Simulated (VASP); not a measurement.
# Sb (P2_1/m) in VASP: single point with PBE0

Aim: the single point of Sb with PBE0.

Everything below comes from runs of VASP 6.6.1. Logs are shortened: lines on timing, memory, paths and dates and some standing lists are left out, and cuts for length are marked.

### Step 1. The cell of the first run

Symmetry: P2_1/m, No. 11, monoclinic system. Conventional cell: a = 3.180 Å, b = 4.310 Å, c = 4.453 Å, α = 90.00°, β = 90.62°, γ = 90.00°. Sb (site symmetry m) has 6 Sb at 2.89 to 3.32 Å within 3.8 Å.

### Step 2. Single point, PBE0

POSCAR reads:

```
Sb
1.0
    3.1798252067      0.0000000000     -0.0030473241
    0.0000000000      4.3101185732      0.0000000000
   -0.0439305884      0.0000000000      4.4526998021
Sb
2
Direct
    0.0024820954      0.2500000000      0.2159456459
    0.9975179046      0.7500000000      0.7840543541
```

INCAR.step1 reads:

```
ALGO = Normal
EDIFF = 1E-5
ENCUT = 520
GGA = PE
ISIF = 2
ISMEAR = -1
LASPH = T
LCHARG = F
LREAL = F
LWAVE = T
NBANDS = 12
NELM = 80
PREC = Accurate
SIGMA = 0.05
```

INCAR.step2 reads:

```
AEXX = 0.25
ALGO = Normal
EDIFF = 1E-6
ENCUT = 520
GGA = PE
ISIF = 2
ISMEAR = -1
ISTART = 1
LASPH = T
LCHARG = F
LHFCALC = T
LREAL = F
LWAVE = F
NBANDS = 12
NELM = 80
PREC = Accurate
PRECFOCK = Normal
SIGMA = 0.05
```

KPOINTS reads:

```
k-points
0
Gamma
  5 3 3
```

Potentials or basis: VASP PAW PBE potentials, release 64 (Sb).

On the command line:

```console
cat potpaw_PBE.64/Sb/POTCAR > POTCAR
cp INCAR.step1 INCAR
mpirun -np 1 vasp_std > vasp.out
cp INCAR.step2 INCAR
mpirun -np 1 vasp_std > vasp.out
```

OUTCAR:

```text
AEXX = 0.25
   EDIFF = 1E-6
   ENCUT = 520
   GGA = PE
   ISIF = 2
   ISMEAR = -1
   ISTART = 1
   LASPH = T
   LHFCALC = T
   LREAL = F
   NELM = 80
   PREC = Accurate
   PRECFOCK = Normal

 ion  position               nearest neighbor table
   1  0.002  0.250  0.216-   2 2.89   2 2.89   2 3.32   2 3.32
   2  0.998  0.750  0.784-   1 2.89   1 2.89   1 3.32   1 3.32

  LATTYP: Found a simple monoclinic cell.
 ALAT       =     3.1798266669
 B/A-ratio  =     1.3554570814
 C/A-ratio  =     1.4003645400
 COS(beta)  =    -0.0108238556

  Lattice vectors:

 A1 = (   3.1798252067,   0.0000000000,  -0.0030473241)
 A2 = (   0.0000000000,   4.3101185732,   0.0000000000)
 A3 = (  -0.0439305884,   0.0000000000,   4.4526998021)

Analysis of symmetry for initial positions (statically):
=====================================================================
 Subroutine PRICEL returns:
 Original cell was already a primitive cell.

 Routine SETGRP: Setting up the symmetry group for a
 simple monoclinic supercell.

 Subroutine GETGRP returns: Found  4 space group operations
 (whereof  2 operations were pure point group operations)
 out of a pool of  4 trial point group operations.

The static configuration has the point symmetry S_2 .
 The point group associated with its full space group is C_2h.

Analysis of symmetry for dynamics (positions and initial velocities):
=====================================================================
 Subroutine PRICEL returns:
 Original cell was already a primitive cell.

 Routine SETGRP: Setting up the symmetry group for a
 simple monoclinic supercell.

 Subroutine GETGRP returns: Found  4 space group operations
 (whereof  2 operations were pure point group operations)
 out of a pool of  4 trial point group operations.

The dynamic configuration has the point symmetry S_2 .
 The point group associated with its full space group is C_2h.

 Subroutine INISYM returns: Found  4 space group operations
 (whereof  2 operations are pure point group operations),
 and found     1 'primitive' translations

----------------------------------------------------------------------------------------

                                     Primitive cell

  volume of cell :      61.0256

  direct lattice vectors                    reciprocal lattice vectors
     3.179825207  0.000000000 -0.003047324     0.314485668  0.000000000  0.003102733
     0.000000000  4.310118573  0.000000000     0.000000000  0.232012179  0.000000000
    -0.043930588  0.000000000  4.452699802     0.000215227  0.000000000  0.224584971

  length of vectors
     3.179826667  4.310118573  4.452916508     0.314500974  0.232012179  0.224585074

  position of ions in fractional coordinates (direct lattice)
     0.002482095  0.250000000  0.215945646
     0.997517905  0.750000000  0.784054354

  ion indices of the primitive-cell ions
   primitive index   ion index
                 1           1
                 2           2

----------------------------------------------------------------------------------------

 KPOINTS: k-points

Automatic generation of k-mesh.
 Grid dimensions read from file:
 generate k-points for:    5    3    3

 Generating k-lattice:

  Cartesian coordinates                     Fractional coordinates (reciprocal lattice)
     0.062897134  0.000000000  0.000620547     0.200000000  0.000000000 -0.000000000
     0.000000000  0.077337393  0.000000000     0.000000000  0.333333333  0.000000000
     0.000071742  0.000000000  0.074861657     0.000000000  0.000000000  0.333333333

  Length of vectors
     0.062900195  0.077337393  0.074861691

  Shift w.r.t. Gamma in fractional coordinates (k-lattice)
     0.000000000  0.000000000  0.000000000

 Subroutine IBZKPT returns following result:
 ===========================================

 Found     16 irreducible k-points:

 Following reciprocal coordinates:
            Coordinates               Weight
  0.000000  0.000000  0.000000      1.000000
  0.200000  0.000000  0.000000      2.000000
  0.400000  0.000000  0.000000      2.000000
  0.000000  0.333333  0.000000      2.000000
  0.200000  0.333333  0.000000      4.000000
  0.400000  0.333333  0.000000      4.000000
[... 8 lines left out ...]
 -0.400000  0.333333  0.333333      4.000000
 -0.200000  0.333333  0.333333      4.000000
   k-points           NKPTS =     16   k-points in BZ     NKDIM =     45   number of bands    NBANDS=     12
   number of dos      NEDOS =    301   number of ions     NIONS =      2
   total plane-waves  NPLWV =  27648
   dimension x,y,z NGX =    24 NGY =   32 NGZ =   36
   dimension x,y,z NGXF=    48 NGYF=   64 NGZF=   72
   ions per type =               2
   NGX,Y,Z   is equivalent  to a cutoff of  12.55, 12.34, 13.44 a.u.
   NGXF,Y,Z  is equivalent  to a cutoff of  25.10, 24.69, 26.88 a.u.
 SYSTEM =  unknown system
   PREC   = accura    normal or accurate (medium, high low for compatibility)
   ISTART =      1    job   : 0-new  1-cont  2-samecut
   ICHARG =      0    charge: 1-file 2-atom 10-const
   ISPIN  =      1    spin polarized calculation?
   LNONCOLLINEAR =      F non collinear calculations
   LSORBIT =      F    spin-orbit coupling
   LASPH  =      T    aspherical Exc in radial PAW
   ENCUT  =  520.0 eV  38.22 Ry    6.18 a.u.   5.91  8.01  8.28*2*pi/ulx,y,z
   NELM   =     80;   NELMIN=  2; NELMDL=  0     # of ELM steps
   EDIFF  = 0.1E-05   stopping-criterion for ELM
   LREAL  =      F    real-space projection
   EDIFFG = 0.1E-04   stopping-criterion for IOM
   NSW    =      0    number of steps for IOM
   IBRION =     -1    ionic relax: 0-MD 1-quasi-New 2-CG
   NFREE  =      0    steps in history (QN), initial steepest desc. (CG)
   ISIF   =      2    stress and relaxation
   ISYM   =      3    0-nonsym 1-usesym 2-fastsym
   POTIM  = 0.5000    time-step for ionic-motion
   TEBEG  =    0.0;   TEEND  =   0.0 temperature during run
   PSTRESS=    0.0 pullay stress
   NELECT =      10.0000    total number of electrons
   NUPDOWN=      -1.0000    fix difference up-down
   EMIN   =  10.00;   EMAX   =-10.00  energy-range for DOS
   EFERMI =   0.00;   METHOD = LEGACY
   ISMEAR =    -1;   SIGMA  =   0.05  broadening in eV -4-tet -1-fermi 0-gaus
   EFERMI_NEDOS =   21; number of points for ismear=-14 and -15
   IALGO  =     38    algorithm
   IMIX   =      1    mixing-type and parameters
     AMIX     =   0.40;   BMIX     =  1.00
     AMIX_MAG =   1.60;   BMIX_MAG =  1.00
  volume/ion in A,a.u.               =      30.51       205.91
  Fermi-wavevector in a.u.,A,eV,Ry     =   0.895855  1.692920 10.919432  0.802556
  Thomas-Fermi vector in A             =   2.018239
   LORBIT       =      0    0 simple, 1 ext, 2 COOP (PROOUT), +10 PAW based schemes
   GGA     = PE    functional components
   LHFCALC =     T    Hartree Fock is set to
   PRECFOCK=normal    Normal, Fast or Accurate (Low or Medium for compatibility)
   ENCUT4O =  -1.0   cutoff for four orbital integrals eV
   NKREDX  =     1    reduce k-point grid by
   NKREDY  =     1    reduce k-point grid by
   NKREDZ  =     1    reduce k-point grid by
   AEXX    =    0.2500 exact exchange contribution
   HFSCREEN=    0.0000 screening length (either q_TF or 0.3 A-1)
   HFSCREENC=   0.0000 screening length for correlation (either q_TF or 0.3 A-1)
   ENCUTFOCK=  -1.0 apply spherical cutoff to Coloumb kernel
   IVDW    =     0    specifies the selected vdW correction
   LEPSILON=     F    determine dielectric tensor
   LRPA    =     F    only Hartree local field effects (RPA)
 non-spin polarized calculation
  energy-cutoff  :      520.00
  volume of cell :       61.03
 maximum number of plane-waves:      1658
  NGX = 18; NGY = 28; NGZ = 28

 number of electron      10.0000000 magnetization

 Free energy of the ion-electron system (eV)
  ---------------------------------------------------
  ext. energy  EPLUGINS =         0.00000000
  ---------------------------------------------------
  free energy    TOTEN  =       -11.19230315 eV

  energy without entropy =      -11.18919495  energy(sigma->0) =      -11.19074905

 E-fermi :   6.7446     XC(G=0):  -7.5319

 val. band max:        6.7444850843   @ k =   0.4000   0.0000   0.3333
 cond. band min:       7.3092764082   @ k =   0.2000   0.3333   0.3333
 fundamental gap:      0.5647913238
 Fermi energy:         6.7446192470

 k-point     1 :       0.0000    0.0000    0.0000
  band No.  band energies     occupation
      1      -7.5127      2.00000
      2      -1.5489      2.00000
      3       2.3417      2.00000
      4       2.3855      2.00000
      5       8.9553      0.00000
      6      10.0325      0.00000
      7      11.1825      0.00000
      8      11.9649      0.00000
      9      14.0790      0.00000
     10      14.8248      0.00000
     11      14.8367      0.00000
     12      15.8217      0.00000

 k-point     2 :       0.2000    0.0000    0.0000
  band No.  band energies     occupation
      1      -6.9381      2.00000
      2      -0.9343      2.00000
      3       2.8594      2.00000
      4       2.8978      2.00000
      5       5.0732      2.00000
      6       9.4888      0.00000
      7      10.9587      0.00000
      8      11.7068      0.00000
      9      12.5163      0.00000
     10      15.2719      0.00000
     11      15.8533      0.00000
     12      16.3108      0.00000

 k-point     3 :       0.4000    0.0000    0.0000
  band No.  band energies     occupation
      1      -5.5272      2.00000
      2       0.7395      2.00000
      3       0.7939      2.00000
      4       3.9853      2.00000
      5       4.0130      2.00000
      6       5.7656      2.00000
      7      10.8731      0.00000
      8      12.8159      0.00000
      9      12.8296      0.00000
     10      13.0956      0.00000
     11      13.7251      0.00000
     12      15.3869      0.00000
[... 166 lines left out ...]
 k-point    15 :      -0.4000    0.3333    0.3333
  band No.  band energies     occupation
      1      -3.9032      2.00000
      2      -1.9363      2.00000
      3       2.1479      2.00000
      4       2.3824      2.00000
      5       3.8384      2.00000
      6       4.3215      2.00000
      7      10.5064      0.00000
      8      11.6692      0.00000
      9      12.0063      0.00000
     10      14.2783      0.00000
     11      16.5828      0.00000
     12      17.9139      0.00000

 k-point    16 :      -0.2000    0.3333    0.3333
  band No.  band energies     occupation
      1      -5.3445      2.00000
      2      -3.4730      2.00000
      3       0.9752      2.00000
      4       2.9925      2.00000
      5       7.3792      0.00001
      6       8.8054      0.00000
      7      10.5716      0.00000
      8      13.1224      0.00000
      9      13.8407      0.00000
     10      15.2502      0.00000
     11      15.4693      0.00000
     12      17.3177      0.00000

------------------------ aborting loop because EDIFF is reached ----------------------------------------

  FORCE on cell =-STRESS in cart. coord.  units (eV):
  Direction    XX          YY          ZZ          XY          YZ          ZX
  --------------------------------------------------------------------------------------
  -------------------------------------------------------------------------------------
  Total       -0.3982733     -0.4600864     -0.4277843      0.0000000      0.0000000      0.0075048
  in kB      -10.4563478    -12.0792018    -11.2311359      0.0000000      0.0000000      0.1970330
  external PRESSURE =     -11.2555618 kB  Pullay stress =       0.0000000 kB

 VOLUME and BASIS-vectors are now :
 -----------------------------------------------------------------------------
  energy-cutoff  :      520.00
  volume of cell :       61.03
      direct lattice vectors                 reciprocal lattice vectors
     3.179825207  0.000000000 -0.003047324     0.314485668  0.000000000  0.003102733
     0.000000000  4.310118573  0.000000000     0.000000000  0.232012179  0.000000000
    -0.043930588  0.000000000  4.452699802     0.000215227  0.000000000  0.224584971

 POSITION                                       TOTAL-FORCE (eV/Angst)
 -----------------------------------------------------------------------------------
     -0.00159      1.07753      0.96153        -0.002456      0.000000     -0.063355
      3.13749      3.23259      3.48812         0.002456      0.000000      0.063355
 -----------------------------------------------------------------------------------
    total drift:                               -0.000000      0.000000      0.000000

  FREE ENERGIE OF THE ION-ELECTRON SYSTEM (eV)
  ---------------------------------------------------
  free  energy   TOTEN  =       -11.1923031547 eV

  energy  without entropy=      -11.1891949467  energy(sigma->0) =      -11.19074905
```

It took 6.5 min on 1 thread of AMD EPYC 7R13 (Zen 3), shared host; peak memory 0.16 GiB.

What came out:

```yaml
Free_energy: -11.1923 eV
Pressure: -1.1 GPa
Largest_force: 0.063 eV/Å
Band_gap_on_the_k_mesh: zero (bands 5 and 6 overlap by 5.63 eV)
```

Forces in eV/Å, atoms in the order of the input:
```
Sb  -0.002  0.000 -0.063
Sb   0.002  0.000  0.063
```

Stress tensor (GPa, compression positive):
```
-1.05  0.00  0.02
 0.00 -1.21  0.00
 0.02  0.00 -1.12
```

Levels at points of the mesh, in eV from the Fermi level:
| k point | band 2 | band 3 | band 4 | band 5 | band 6 | band 7 | band 8 | band 9 |
| --- | --- | --- | --- | --- | --- | --- | --- | --- |
| (0.00, 0.00, 0.00) | -8.29 | -4.40 | -4.36 | 2.21 | 3.29 | 4.44 | 5.22 | 7.33 |

Caveat: the k points lie up to 0.49 Å⁻¹ apart, too coarse for converged energies and pressures of a metal; the PAW data sets were made with another functional, which shifts forces and pressure a little; spin-orbit coupling is left out, which moves the levels of the heavy elements.

The gap in the log of VASP goes by the Fermi energy; the results here count the filled bands.